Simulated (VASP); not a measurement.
Si2NiPt:

```
CELL_PARAMETERS angstrom
3.30848 0.00000 0.00000
0.00000 3.30848 0.00000
0.00000 0.00000 4.88469
ATOMIC_POSITIONS crystal
Si 0.50000 0.50000 0.85026
Si 0.00000 0.00000 0.16458
Ni 0.50000 0.50000 0.32456
Pt 0.00000 0.00000 0.66061
```

Base run:

| Property | Result |
| --- | --- |
| Program | VASP 6.6.1 |
| Functional | PBE |
| Potentials or basis | VASP PAW PBE potentials, release 64 (Si, Ni, Pt) |
| Cutoff | 520 eV |
| k mesh | 14 × 14 × 10 |
| Occupations | gaussian, width 0.1 eV |
| Spin | no spin polarisation |

Its results: band gap on the k mesh zero (bands 14 and 15 overlap by 2.52 eV); pressure 0.0 GPa; largest force 0.011 eV/Å.

Question: The run is repeated on the same cell with these changes: functional from PBE to r2SCAN; further incar settings from ALGO = Normal; EDIFF = 1e-06; NBANDS = 22 to ALGO = Normal; EDIFF = 1e-07; NBANDS = 22. What comes out?

Answer: Band gap on the k mesh zero (bands 14 and 15 overlap by 2.65 eV); pressure -4.5 GPa; largest force 0.084 eV/Å.

Caveats: spin-orbit coupling is left out, which moves the levels of the heavy elements; the cell stands under tension (at least some runs); the PAW data sets were made with another functional, which shifts forces and pressure a little (at least some runs).

Wall-clock times with 4 atoms in the input: PBE single point, 3.5 min; r2SCAN single point, 14 min. They ran on one MPI rank of Intel Xeon 8481C. Launch command: `mpirun -np 1 vasp_std > vasp.out`. This isn't a like-for-like benchmark. The hosts were shared with other jobs, which can slow a run.
